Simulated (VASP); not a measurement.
# Mn (P6_3/mmc) in VASP: notebook, part 2 of 2

VASP 6.6.1. The steps go on from the part before.

### Step 3. Single point, r2SCAN

This run uses another cell than the first one, of 10.98 Å³/atom, 1.007 times its volume.

File POSCAR:

```
Mn
1.0
    2.4861877272      0.0000000000      0.0000000000
   -1.2430938636      2.1531017303      0.0000000000
    0.0000000000      0.0000000000      8.2072313281
Mn
4
Direct
    0.3333333333      0.6666666667      0.3671465250
    0.6666666667      0.3333333333      0.8671465250
    0.6666666667      0.3333333333      0.6328534750
    0.3333333333      0.6666666667      0.1328534750
```

File INCAR.step1:

```
PREC = Accurate
ENCUT = 520
ISMEAR = 0
SIGMA = 0.1
LREAL = F
LASPH = T
NELM = 100
NBANDS = 34
GGA = PE
ALGO = Normal
EDIFF = 1E-4
LWAVE = T
LCHARG = F
```

File INCAR.step2:

```
PREC = Accurate
ENCUT = 520
EDIFF = 1E-7
ISMEAR = 0
SIGMA = 0.1
LREAL = F
LASPH = T
NELM = 100
ALGO = Normal
ISIF = 2
LWAVE = F
LCHARG = F
METAGGA = R2SCAN
LMIXTAU = T
NBANDS = 34
ISTART = 1
```

File KPOINTS:

```
regular mesh
0
Gamma
  21 21 6
```

Potentials or basis: VASP PAW PBE potentials, release 64 (Mn_pv).

Command:

```sh
cat potpaw_PBE.64/Mn_pv/POTCAR > POTCAR
cp INCAR.step1 INCAR
mpirun -np 1 vasp_std > vasp.out
cp INCAR.step2 INCAR
mpirun -np 1 vasp_std > vasp.out
```

OUTCAR:

```text
PREC = Accurate
   ENCUT = 520
   EDIFF = 1E-7
   ISMEAR = 0
   LREAL = F
   LASPH = T
   NELM = 100
   ISIF = 2
   METAGGA = R2SCAN
   ISTART = 1

 ion  position               nearest neighbor table
   1  0.333  0.667  0.367-   4 1.92   3 2.61   3 2.61   3 2.61   4 3.14   4 3.14   4 3.14   4 3.14
                             4 3.14   4 3.14
   2  0.667  0.333  0.867-   3 1.92   4 2.61   4 2.61   4 2.61   3 3.14   3 3.14   3 3.14   3 3.14
                             3 3.14   3 3.14
   3  0.667  0.333  0.633-   2 1.92   1 2.61   1 2.61   1 2.61   2 3.14   2 3.14   2 3.14   2 3.14
                             2 3.14   2 3.14
   4  0.333  0.667  0.133-   1 1.92   2 2.61   2 2.61   2 2.61   1 3.14   1 3.14   1 3.14   1 3.14
                             1 3.14   1 3.14

  LATTYP: Found a hexagonal cell.
 ALAT       =     2.4861877272
 C/A-ratio  =     3.3011309799

  Lattice vectors:

 A1 = (   2.4861877272,   0.0000000000,   0.0000000000)
 A2 = (  -1.2430938636,   2.1531017303,   0.0000000000)
 A3 = (   0.0000000000,   0.0000000000,   8.2072313281)

Analysis of symmetry for initial positions (statically):
=====================================================================
 Subroutine PRICEL returns:
 Original cell was already a primitive cell.

 Routine SETGRP: Setting up the symmetry group for a
 hexagonal supercell.

 Subroutine GETGRP returns: Found 24 space group operations
 (whereof 12 operations were pure point group operations)
 out of a pool of 24 trial point group operations.

The static configuration has the point symmetry D_3d.
 The point group associated with its full space group is D_6h.

Analysis of symmetry for dynamics (positions and initial velocities):
=====================================================================
 Subroutine PRICEL returns:
 Original cell was already a primitive cell.

 Routine SETGRP: Setting up the symmetry group for a
 hexagonal supercell.
[... 127 lines left out ...]
   IALGO  =     38    algorithm
   IMIX   =      4    mixing-type and parameters
     AMIX     =   0.40;   BMIX     =  1.00
     AMIX_MAG =   1.60;   BMIX_MAG =  1.00
  volume/ion in A,a.u.               =      10.98        74.12
  Fermi-wavevector in a.u.,A,eV,Ry     =   1.731720  3.272475 40.801868  2.998853
  Thomas-Fermi vector in A             =   2.806032
   LORBIT       =      0    0 simple, 1 ext, 2 COOP (PROOUT), +10 PAW based schemes
   METAGGA = R2SCAN    functional components
   LHFCALC =     F    Hartree Fock is set to
   AEXX    =    0.0000 exact exchange contribution
   IVDW    =     0    specifies the selected vdW correction
   LEPSILON=     F    determine dielectric tensor
   LRPA    =     F    only Hartree local field effects (RPA)
 non-spin polarized calculation
 Gauss-broadening in eV      SIGMA  =   0.10
  energy-cutoff  :      520.00
  volume of cell :       43.93
 maximum number of plane-waves:      1203
   NGX =  9   NGY =  9   NGZ = 31

 number of electron      51.9999970 magnetization

 Free energy of the ion-electron system (eV)
  ---------------------------------------------------
  ext. energy  EPLUGINS =         0.00000000
  ---------------------------------------------------
  free energy    TOTEN  =       -55.60547837 eV

  energy without entropy =      -55.58067900  energy(sigma->0) =      -55.59307869

 E-fermi :  10.2170     XC(G=0): -15.1237

 val. band max:       10.2157249185   @ k =   0.2857   0.1905   0.3333
 cond. band min:      10.2192122025   @ k =   0.4286   0.0476   0.3333
 fundamental gap:      0.0034872840
 Fermi energy:        10.2170193293

 k-point     1 :       0.0000    0.0000    0.0000
  band No.  band energies     occupation
      1     -40.7149      2.00000
      2     -40.4793      2.00000
      3     -39.2996      2.00000
      4     -39.2994      2.00000
      5     -39.2740      2.00000
      6     -39.2738      2.00000
[... 877 lines left out ...]
     33      11.7089      0.00000
     34      12.4192      0.00000

 [... further k-points ...]

------------------------ aborting loop because EDIFF is reached ----------------------------------------

  FORCE on cell =-STRESS in cart. coord.  units (eV):
  Direction    XX          YY          ZZ          XY          YZ          ZX
  --------------------------------------------------------------------------------------
  -------------------------------------------------------------------------------------
  Total       -0.0881866     -0.0881866      2.8659304     -0.0000000     -0.0000000      0.0000000
  in kB       -3.2160148     -3.2160148    104.5155922     -0.0000000     -0.0000000      0.0000000
  external PRESSURE =      32.6945208 kB  Pullay stress =       0.0000000 kB

 VOLUME and BASIS-vectors are now :
 -----------------------------------------------------------------------------
  energy-cutoff  :      520.00
  volume of cell :       43.93
      direct lattice vectors                 reciprocal lattice vectors
     2.486187727  0.000000000  0.000000000     0.402222241  0.232223119  0.000000000
    -1.243093864  2.153101730  0.000000000     0.000000000  0.464446239  0.000000000
     0.000000000  0.000000000  8.207231328     0.000000000  0.000000000  0.121843769

 POSITION                                       TOTAL-FORCE (eV/Angst)
 -----------------------------------------------------------------------------------
     -0.00000      1.43540      3.01326        -0.000000     -0.000000      0.832497
      1.24309      0.71770      7.11687         0.000000     -0.000000      0.832497
      1.24309      0.71770      5.19397         0.000000      0.000000     -0.832497
     -0.00000      1.43540      1.09036        -0.000000      0.000000     -0.832497
 -----------------------------------------------------------------------------------
    total drift:                               -0.000000      0.000000     -0.000000

  FREE ENERGIE OF THE ION-ELECTRON SYSTEM (eV)
  ---------------------------------------------------
  free  energy   TOTEN  =       -55.6054783748 eV

  energy  without entropy=      -55.5806790038  energy(sigma->0) =      -55.59307869
```

It took 19 min on 1 thread of AMD EPYC 7R13 (Zen 3), shared host; peak memory 0.28 GiB.

Results:

```yaml
Free_energy: -55.6055 eV
Pressure: 3.3 GPa
Largest_force: 0.832 eV/Å
Band_gap_on_the_k_mesh: zero (band 26 reaches 11.50 eV, above the bottom of band 27 at 9.56 eV)
```

Forces in eV/Å, atoms in the order of the input:
```
Mn   0.000  0.000  0.832
Mn   0.000  0.000  0.832
Mn   0.000  0.000 -0.832
Mn   0.000  0.000 -0.832
```

Stress tensor (GPa, compression positive):
```
-0.32  0.00  0.00
 0.00 -0.32  0.00
 0.00  0.00 10.45
```

Caveat: the PAW data sets were made with another functional, which shifts forces and pressure a little; the run has no spin polarisation.
